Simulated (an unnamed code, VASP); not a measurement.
## YSb in VASP and in the unnamed code

```xyz
2
Lattice="0.0000 3.0950 3.0950 3.0950 0.0000 3.0950 3.0950 3.0950 0.0000" Properties=species:S:1:pos:R:3 pbc="T T T"
Y     3.0950    3.0950    3.0950
Sb    0.0000    0.0000    0.0000
```

Alike in both runs: task relaxation of cell and atoms; functional PBEsol; k mesh 8 × 8 × 8; no spin polarisation.

```csv
,VASP,unnamed code
version,VASP 6.6.1,unnamed code
potentials or method,"VASP PAW PBE potentials, release 64 (Y_sv, Sb), cutoff 600 eV","plane waves, PAW"
occupations,"fermi-dirac, width 0.1 eV",fermi-dirac
valence electrons in the cell,16,26
```

The unnamed code gave:

```
relaxed volume (Å³/atom)                                                      : 28.62
relaxed length of the cell vector where the two differ most in proportion (Å) : 4.326
```

Q: Estimate VASP's values.

A: Relaxed volume (Å³/atom): 28.65; relaxed length of the cell vector where the two differ most in proportion (Å): 4.327.

VASP's potentials were made for PBE, not for PBEsol. VASP's potentials hold 16 valence electrons a cell and the unnamed code's 26, so a difference there can come from the potentials and not from the codes.

Spin-orbit coupling is off throughout.
